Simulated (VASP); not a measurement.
# H4SO in VASP: notebook

Runs on H4SO. Level: r2SCAN+D3(BJ). Tasks: single point.

Program: VASP 6.6.1. These are calculated values, not measurements. Logs are shortened: lines on timing, memory, paths and dates and some standing lists are left out, and cuts for length are marked.

### Step 1. The cell of the first run

The cell holds a disordered packing, 18 atoms: a = 6.463 Å, b = 6.463 Å, c = 6.463 Å, α = 90.00°, β = 90.00°, γ = 90.00°.

### Step 2. Single point, r2SCAN+D3(BJ)

The input, POSCAR:

```
H4SO
1.0
    6.4633040000      0.0000000000      0.0000000000
    0.0000000000      6.4633040000      0.0000000000
    0.0000000000      0.0000000000      6.4633040000
S H O
3 12 3
Direct
    0.1716923728      0.1202326241      0.8188845829
    0.7462591888      0.8392302141      0.6498533877
    0.6179966160     -0.0040072384      0.2083145091
    0.0844459738      0.0733680483      0.6284866068
    0.3286554369     -0.0184425798      0.8002253956
    0.6006216016      0.6911790007      0.6184453029
    0.7884048159      0.7526800534      0.8274560503
    0.5642624887      0.1750497888      0.3078765907
    0.5475682406      0.0576949498      0.0214750846
    0.4484703180      0.3681089424      0.6680484161
    0.3198364180      0.3393775072      0.4981817349
    0.8170588912      0.2936269128      0.9186477999
    0.7632474041      0.4087692610      0.7264241323
   -0.0906966468      0.4893163001      0.4147259668
   -0.1501708724      0.2768553050      0.3480108626
    0.4408271683      0.4122195088      0.5237723616
    0.7133039077      0.4013581908      0.8637996913
   -0.0482415805      0.3541532318      0.4380112710
```

The input, INCAR.step1:

```
PREC = Accurate
ENCUT = 520
ISMEAR = -1
SIGMA = 0.02
LREAL = Auto
LASPH = True
NELM = 80
NBANDS = 39
GGA = PE
ALGO = Normal
EDIFF = 1E-4
LWAVE = True
LCHARG = False
```

The input, INCAR.step2:

```
PREC = Accurate
ENCUT = 520
EDIFF = 1E-7
ISMEAR = -1
SIGMA = 0.02
LREAL = Auto
LASPH = True
NELM = 80
ALGO = Normal
ISIF = 2
LWAVE = False
LCHARG = False
METAGGA = R2SCAN
LMIXTAU = True
IVDW = 12
VDW_S6 = 1.0
VDW_S8 = 0.78981345
VDW_A1 = 0.49484001
VDW_A2 = 5.73083694
NBANDS = 39
ISTART = 1
```

The input, KPOINTS:

```
regular mesh
0
Gamma
  1 1 1
```

Potentials or basis: VASP PAW PBE potentials, release 64 (S, H, O).

Launch:

```
cat potpaw_PBE.64/S/POTCAR potpaw_PBE.64/H/POTCAR potpaw_PBE.64/O/POTCAR > POTCAR
cp INCAR.step1 INCAR
mpirun -np 1 vasp_gam > vasp.out
cp INCAR.step2 INCAR
mpirun -np 1 vasp_gam > vasp.out
```

OUTCAR:

```text
PREC = Accurate
   ENCUT = 520
   EDIFF = 1E-7
   ISMEAR = -1
   LREAL = Auto
   LASPH = True
   NELM = 80
   ISIF = 2
   METAGGA = R2SCAN
   IVDW = 12
   ISTART = 1
 IVDW          = 12

 ion  position               nearest neighbor table
   1  0.172  0.120  0.819-   5 1.36   4 1.39
   2  0.746  0.839  0.650-   7 1.31   6 1.36
   3  0.618  0.996  0.208-   9 1.35   8 1.37
   4  0.084  0.073  0.628-   1 1.39
   5  0.329  0.982  0.800-   1 1.36
   6  0.601  0.691  0.618-   2 1.36
   7  0.788  0.753  0.827-   2 1.31
   8  0.564  0.175  0.308-   3 1.37
   9  0.548  0.058  0.021-   3 1.35
  10  0.448  0.368  0.668-  16 0.98
  11  0.320  0.339  0.498-  16 0.93
  12  0.817  0.294  0.919-  17 1.03
  13  0.763  0.409  0.726-  17 0.95
  14  0.909  0.489  0.415-  18 0.93
  15  0.850  0.277  0.348-  18 1.01
  16  0.441  0.412  0.524-  11 0.93  10 0.98
  17  0.713  0.401  0.864-  13 0.95  12 1.03
  18  0.952  0.354  0.438-  14 0.93  15 1.01

  LATTYP: Found a simple cubic cell.
 ALAT       =     6.4633040000

  Lattice vectors:

 A1 = (   6.4633040000,   0.0000000000,   0.0000000000)
 A2 = (   0.0000000000,   6.4633040000,   0.0000000000)
 A3 = (   0.0000000000,   0.0000000000,   6.4633040000)

Analysis of symmetry for initial positions (statically):
=====================================================================
 Subroutine PRICEL returns:
 Original cell was already a primitive cell.

 Routine SETGRP: Setting up the symmetry group for a
 simple cubic supercell.

 Subroutine GETGRP returns: Found  1 space group operations
 (whereof  1 operations were pure point group operations)
 out of a pool of 48 trial point group operations.

The static configuration has the point symmetry C_1 .

Analysis of symmetry for dynamics (positions and initial velocities):
=====================================================================
 Subroutine PRICEL returns:
 Original cell was already a primitive cell.

 Routine SETGRP: Setting up the symmetry group for a
 simple cubic supercell.

 Subroutine GETGRP returns: Found  1 space group operations
 (whereof  1 operations were pure point group operations)
 out of a pool of 48 trial point group operations.
[... 107 lines left out ...]
   ENCUT  =  520.0 eV  38.22 Ry    6.18 a.u.  12.02 12.02 12.02*2*pi/ulx,y,z
   NELM   =     80;   NELMIN=  2; NELMDL=  0     # of ELM steps
   EDIFF  = 0.1E-06   stopping-criterion for ELM
   LREAL  =      T    real-space projection
   EDIFFG = 0.1E-05   stopping-criterion for IOM
   NSW    =      0    number of steps for IOM
   IBRION =     -1    ionic relax: 0-MD 1-quasi-New 2-CG
   NFREE  =      0    steps in history (QN), initial steepest desc. (CG)
   ISIF   =      2    stress and relaxation
   ISYM   =      2    0-nonsym 1-usesym 2-fastsym
   POTIM  = 0.5000    time-step for ionic-motion
   TEBEG  =    0.0;   TEEND  =   0.0 temperature during run
   PSTRESS=    0.0 pullay stress
   NELECT =      48.0000    total number of electrons
   NUPDOWN=      -1.0000    fix difference up-down
   EMIN   =  10.00;   EMAX   =-10.00  energy-range for DOS
   EFERMI =   0.00;   METHOD = LEGACY
   ISMEAR =    -1;   SIGMA  =   0.02  broadening in eV -4-tet -1-fermi 0-gaus
   EFERMI_NEDOS =   21; number of points for ismear=-14 and -15
   IALGO  =     38    algorithm
   IMIX   =      4    mixing-type and parameters
     AMIX     =   0.40;   BMIX     =  1.00
     AMIX_MAG =   1.60;   BMIX_MAG =  1.00
  volume/ion in A,a.u.               =      15.00       101.22
  Fermi-wavevector in a.u.,A,eV,Ry     =   0.920522  1.739534 11.529033  0.847360
  Thomas-Fermi vector in A             =   2.045836
   LORBIT       =      0    0 simple, 1 ext, 2 COOP (PROOUT), +10 PAW based schemes
   METAGGA = R2SCAN    functional components
   LHFCALC =     F    Hartree Fock is set to
   AEXX    =    0.0000 exact exchange contribution
   IVDW    =    12    specifies the selected vdW correction
   LEPSILON=     F    determine dielectric tensor
   LRPA    =     F    only Hartree local field effects (RPA)
 non-spin polarized calculation
  energy-cutoff  :      520.00
  volume of cell :      270.00
 maximum number of plane-waves:      3577
   NGX = 25   NGY = 25   NGZ = 25

 number of electron      48.0000011 magnetization

 Free energy of the ion-electron system (eV)
  ---------------------------------------------------
  ext. energy  EPLUGINS =         0.00000000
  ---------------------------------------------------
  free energy    TOTEN  =       -92.35750903 eV

  energy without entropy =      -92.35750903  energy(sigma->0) =      -92.35750903

 E-fermi :  -2.7138     XC(G=0):  -6.4319

 val. band max:       -3.2175429705   @ k =   0.0000   0.0000   0.0000
 cond. band min:       1.7263720422   @ k =   0.0000   0.0000   0.0000
 fundamental gap:      4.9439150127
 Fermi energy:        -2.7137753383

 k-point     1 :       0.0000    0.0000    0.0000
  band No.  band energies     occupation
      1     -23.6777      2.00000
      2     -23.5107      2.00000
      3     -23.2142      2.00000
      4     -16.2394      2.00000
      5     -15.8255      2.00000
      6     -15.7532      2.00000
[... 28 lines left out ...]
     35       6.0270      0.00000
     36       6.4387      0.00000
 [bands above 36 left out]

------------------------ aborting loop because EDIFF is reached ----------------------------------------

 Edisp (eV)   -0.42170

 E8    (eV) :    -0.0817

  FORCE on cell =-STRESS in cart. coord.  units (eV):
  Direction    XX          YY          ZZ          XY          YZ          ZX
  --------------------------------------------------------------------------------------
  -------------------------------------------------------------------------------------
  Total      -0.49066     0.83339     0.36013     1.26047    -1.98803    -0.06487
  in kB      -2.91155     4.94535     2.13700     7.47964   -11.79695    -0.38495
  external pressure =        1.39 kB  Pullay stress =        0.00 kB

 VOLUME and BASIS-vectors are now :
 -----------------------------------------------------------------------------
  energy-cutoff  :      520.00
  volume of cell :      270.00
      direct lattice vectors                 reciprocal lattice vectors
     6.463304000  0.000000000  0.000000000     0.154719629  0.000000000  0.000000000
     0.000000000  6.463304000  0.000000000     0.000000000  0.154719629  0.000000000
     0.000000000  0.000000000  6.463304000     0.000000000  0.000000000  0.154719629

 POSITION                                       TOTAL-FORCE (eV/Angst)
 -----------------------------------------------------------------------------------
      1.10970      0.77710      5.29270        -0.149433     -0.517092     -0.712376
      4.82330      5.42420      4.20020        -0.581979     -0.059370     -0.817134
      3.99430      6.43740      1.34640        -0.177402      0.462738     -0.063047
      0.54580      0.47420      4.06210         0.605675      0.201804      0.965484
      2.12420      6.34410      5.17210        -0.385580      0.114296     -0.079460
      3.88200      4.46730      3.99720         0.082031      0.387233     -0.279512
[... 10 lines left out ...]
      4.61030      2.59410      5.58300         1.513498     -2.070188      2.105687
      6.15150      2.28900      2.83100        -0.858393     -2.887810     -0.843964
 -----------------------------------------------------------------------------------
    total drift:                                0.008226      0.003454     -0.000185

  FREE ENERGIE OF THE ION-ELECTRON SYSTEM (eV)
  ---------------------------------------------------
  free  energy   TOTEN  =       -92.7792136905 eV

  energy  without entropy=      -92.7792136905  energy(sigma->0) =      -92.77921369
```

OSZICAR.step1:

```text
N       E                     dE             d eps       ncg     rms          rms(c)
DAV:   1     0.362014480140E+03    0.36201E+03   -0.22476E+04    78   0.105E+03
DAV:   2    -0.387993937390E+02   -0.40081E+03   -0.38349E+03   101   0.238E+02
DAV:   3    -0.817943812795E+02   -0.42995E+02   -0.42676E+02   100   0.853E+01
DAV:   4    -0.825864285845E+02   -0.79205E+00   -0.78960E+00   100   0.131E+01
DAV:   5    -0.826009583123E+02   -0.14530E-01   -0.14528E-01    93   0.177E+00    0.231E+01
DAV:   6    -0.769439037566E+02    0.56571E+01   -0.17097E+01    93   0.197E+01    0.112E+01
DAV:   7    -0.766800158708E+02    0.26389E+00   -0.12867E+00    92   0.499E+00    0.698E+00
DAV:   8    -0.765967805523E+02    0.83235E-01   -0.34618E-01   100   0.292E+00    0.731E-01
DAV:   9    -0.765898341786E+02    0.69464E-02   -0.43848E-02   100   0.116E+00    0.629E-01
DAV:  10    -0.765915063155E+02   -0.16721E-02   -0.82993E-03    92   0.399E-01    0.295E-01
DAV:  11    -0.765916518964E+02   -0.14558E-03   -0.10920E-03    92   0.172E-01    0.105E-01
DAV:  12    -0.765915282427E+02    0.12365E-03   -0.32747E-04    84   0.979E-02    0.401E-02
DAV:  13    -0.765914804596E+02    0.47783E-04   -0.35661E-05    76   0.337E-02
   1 F= -.76591480E+02 E0= -.76591480E+02  d E =-.706304E-12
```

Run time: 1.9 min. Hardware: 1 thread of Intel Xeon Platinum 8259CL at 2.50GHz (Skylake/Cascade Lake), shared host; peak memory 0.33 GiB.

What came out:

| Property | Result |
| --- | --- |
| Free energy | -92.7792 eV |
| Pressure | 0.1 GPa |
| Largest force | 3.318 eV/Å |
| Dispersion energy per atom | -0.023 eV |

Forces on the atoms (eV/Å):
```
S   -0.149 -0.517 -0.712
S   -0.582 -0.059 -0.817
S   -0.177  0.463 -0.063
H    0.606  0.202  0.965
H   -0.386  0.114 -0.079
H    0.082  0.387 -0.280
H    0.442 -0.232  0.991
H   -0.110 -0.431 -0.246
H    0.142  0.145  0.313
H    0.716  0.344  0.130
H   -2.322 -0.745 -1.294
H   -1.789  1.547 -0.395
H    0.396  0.232 -1.526
H   -0.376  2.491 -0.219
H    1.293  0.459  0.981
O    1.559  0.558  0.988
O    1.513 -2.070  2.106
O   -0.858 -2.888 -0.844
```

Caveat: the k points lie up to 0.97 Å⁻¹ apart, too coarse for converged energies, forces and pressures; the PAW data sets were made with another functional, which shifts forces and pressure a little.

### Step 3. Single point, r2SCAN+D3(BJ)

The input, POSCAR:

```
H4SO
1.0
    6.4633040000      0.0000000000      0.0000000000
    0.0000000000      6.4633040000      0.0000000000
    0.0000000000      0.0000000000      6.4633040000
S H O
3 12 3
Direct
    0.1684587326      0.1264678251      0.8148309286
    0.7536083712      0.8470126115      0.6464031399
    0.6191724852     -0.0031098646      0.2064114577
    0.0478547814      0.0898611608      0.6420245744
    0.3007440158     -0.0174678462      0.7571669227
    0.5923441014      0.7172183143      0.6104153541
    0.8158520781      0.7692659977      0.8329176533
    0.5763306198      0.1790570272      0.2893102351
    0.5765472272      0.0577258938      0.0160289536
    0.4378874953      0.3496354187      0.6687446544
    0.3011153429      0.3779336389      0.4973153050
    0.8245318493      0.3048286140      0.9237380758
    0.7458105019      0.4203268174      0.7388790625
   -0.0296442810      0.4822456131      0.3831167465
   -0.1560038024      0.2886294688      0.3328792828
    0.4395894112      0.4091251162      0.5311370160
    0.7113080245      0.4005845926      0.8809735702
   -0.0520322114      0.3444523111      0.4259121960
```

The input, INCAR.step1:

```
SYSTEM = H4SO
  PREC = Accurate
  ENCUT = 520
  ISMEAR = -1
  SIGMA = 0.02
  LREAL = Auto
  LASPH = .TRUE.
  NELM = 60
  NBANDS = 39
  GGA = PE
  ALGO = Normal
  EDIFF = 1E-4
  LWAVE = .TRUE.
  LCHARG = .FALSE.
```

The input, INCAR.step2:

```
SYSTEM = H4SO
  PREC = Accurate
  ENCUT = 520
  EDIFF = 1E-6
  ISMEAR = -1
  SIGMA = 0.02
  LREAL = Auto
  LASPH = .TRUE.
  NELM = 60
  ALGO = Normal
  ISIF = 2
  LWAVE = .FALSE.
  LCHARG = .TRUE.
  METAGGA = R2SCAN
  LMIXTAU = .TRUE.
  IVDW = 12
  VDW_S6 = 1.0
  VDW_S8 = 0.78981345
  VDW_A1 = 0.49484001
  VDW_A2 = 5.73083694
  LELF = .TRUE.
  LVHAR = .TRUE.
  NBANDS = 39
  ISTART = 1
```

The input, KPOINTS:

```
Automatic mesh
0
G
  1 1 1
  0 0 0
```

Potentials or basis: VASP PAW PBE potentials, release 64 (S, H, O).

Launch:

```
cat potpaw_PBE.64/S/POTCAR potpaw_PBE.64/H/POTCAR potpaw_PBE.64/O/POTCAR > POTCAR
cp INCAR.step1 INCAR
mpirun -np 1 vasp_gam > vasp.out
cp INCAR.step2 INCAR
mpirun -np 1 vasp_gam > vasp.out
```

Wall time 100 s (1 thread of Intel Xeon 8481C, shared host); peak memory 0.34 GiB.

Results (log left out):

| Property | Result |
| --- | --- |
| Free energy | -92.9217 eV |
| Pressure | 0.6 GPa |
| Largest force | 1.916 eV/Å |
| Dispersion energy per atom | -0.023 eV |

Forces on the atoms (eV/Å):
```
S   -0.932 -0.007 -0.289
S    0.078 -0.187  0.231
S    0.174 -0.654  0.100
H    0.604  0.366  0.735
H    0.535 -0.550 -0.046
H    0.347 -0.046  0.249
H   -0.470  0.102 -0.530
H   -0.409  0.479  0.281
H   -0.147  0.276 -0.477
H    0.472  0.025  0.254
H   -1.306 -0.126 -0.860
H   -1.103  0.704 -0.089
H    0.143  0.248 -1.016
H    0.020  1.221 -0.349
H    0.242 -0.001  0.087
O    0.878  0.284  0.363
O    1.077 -1.111  1.130
O   -0.204 -1.022  0.225
```

Stress tensor (GPa, compression positive):
```
 0.18  0.23 -0.24
 0.23  1.33 -0.92
-0.24 -0.92  0.27
```

Levels at points of the mesh, in eV from the Fermi level:
```
           k point  band 22  band 23  band 24  band 25  band 26  band 27
(0.00, 0.00, 0.00)    -0.61    -0.52    -0.48     4.39     5.49     5.97
```

Caveat: the k points lie up to 0.97 Å⁻¹ apart, too coarse for converged energies, forces and pressures; the PAW data sets were made with another functional, which shifts forces and pressure a little.

### Step 4. Single point, r2SCAN+D3(BJ)

The input, POSCAR:

```
H4SO
1.0
    6.4633040000      0.0000000000      0.0000000000
    0.0000000000      6.4633040000      0.0000000000
    0.0000000000      0.0000000000      6.4633040000
S H O
3 12 3
Direct
    0.1736607186      0.1217439524      0.8379470132
    0.7579148121      0.8524161600      0.6439224970
    0.5955371226      0.0030506877      0.1997188648
    0.0634643442      0.1899056384      0.6737380578
    0.2042834952     -0.0649298032      0.7530404430
    0.6068087941      0.7165626266      0.5965824311
    0.7815936793      0.7744137009      0.8355724135
    0.5135233951      0.1514155458      0.3213115061
    0.5469810401      0.1049647464      0.0253176816
    0.3930294193      0.3465346858      0.6346013544
    0.3084430519      0.4324789432      0.4328275918
    0.8104289702      0.3012900231      0.9505465644
    0.7463812539      0.3842381390      0.7406743651
   -0.1289279616      0.4558100395      0.3918640871
   -0.1174353007      0.2277369105      0.3296785490
    0.4312490384      0.4345530685      0.5187514189
    0.7191416154      0.4004196688      0.8865922841
   -0.0380088878      0.3373459664      0.3946508771
```

The input, INCAR.step1:

```
ALGO = Normal ; EDIFF = 1E-4
ENCUT = 520 ; GGA = PE
ISMEAR = -1 ; LASPH = True
LCHARG = False ; LREAL = Auto
LWAVE = True ; NBANDS = 39
NELM = 80 ; PREC = Accurate
SIGMA = 0.02
```

The input, INCAR.step2:

```
ALGO = Normal ; EDIFF = 1E-7
ENCUT = 520 ; ISIF = 2
ISMEAR = -1 ; ISTART = 1
IVDW = 12 ; LASPH = True
LCHARG = False ; LMIXTAU = True
LREAL = Auto ; LWAVE = False
METAGGA = R2SCAN ; NBANDS = 39
NELM = 80 ; PREC = Accurate
SIGMA = 0.02 ; VDW_A1 = 0.49484001
VDW_A2 = 5.73083694 ; VDW_S6 = 1.0
VDW_S8 = 0.78981345
```

The input, KPOINTS:

```
k-points
0
Gamma
  1 1 1
```

Launch:

```
cat potpaw_PBE.64/S/POTCAR potpaw_PBE.64/H/POTCAR potpaw_PBE.64/O/POTCAR > POTCAR
cp INCAR.step1 INCAR
mpirun -np 1 vasp_gam > vasp.out
cp INCAR.step2 INCAR
mpirun -np 1 vasp_gam > vasp.out
```

Wall time 75 s (1 thread of Intel Xeon 8481C, shared host); peak memory 0.34 GiB.

It converged, with:

| Quantity | Value |
| --- | --- |
| Free energy | -93.4540 eV |
| Pressure | -0.3 GPa |
| Largest force | 0.193 eV/Å |
| Dispersion energy per atom | -0.023 eV |

Forces in eV/Å, atoms in the order of the input:
```
S    0.008  0.078  0.042
S   -0.053 -0.071 -0.013
S    0.006  0.015  0.028
H    0.053 -0.063  0.002
H    0.017 -0.016 -0.043
H    0.015  0.004  0.058
H   -0.019 -0.004 -0.073
H    0.033 -0.020 -0.002
H   -0.034  0.019 -0.032
H    0.072  0.005  0.116
H   -0.019  0.087 -0.001
H    0.075 -0.112  0.120
H   -0.039  0.040 -0.185
H   -0.036  0.163 -0.012
H   -0.076 -0.158 -0.082
O   -0.078 -0.071 -0.124
O   -0.041  0.095  0.083
O    0.115  0.009  0.118
```

Stress tensor (GPa, compression positive):
```
-0.33  0.00  0.10
 0.00 -0.15 -0.46
 0.10 -0.46 -0.35
```

Levels at points of the mesh, in eV from the Fermi level:
```
           k point  band 21  band 22  band 23  band 24  band 25  band 26  band 27  band 28
(0.00, 0.00, 0.00)    -1.65    -0.94    -0.64    -0.55     4.23     5.43     6.01     6.34
```

Caveat: the k points lie up to 0.97 Å⁻¹ apart, too coarse for converged energies, forces and pressures; the PAW data sets were made with another functional, which shifts forces and pressure a little.

### Step 5. Overview

| cell | pressure (GPa) | largest force (eV/Å) |
| --- | --- | --- |
| as given, atomic positions A | 0.1 | 3.32 |
| as given, atomic positions B | 0.6 | 1.92 |
| as given, atomic positions C | -0.3 | 0.19 |

Alike in all rows: task single point; level r2SCAN+D3(BJ); potentials or basis VASP PAW PBE potentials, release 64 (S, H, O); no spin polarisation; k mesh 1 × 1 × 1; cutoff (eV) 520; smearing fermi-dirac 0.02 eV.

Caveats: all runs use coarse meshes; the PAW data sets were made with another functional, which shifts forces and pressure a little.

Total energies depend on the potentials used, so only differences within one code and one set of settings carry meaning.
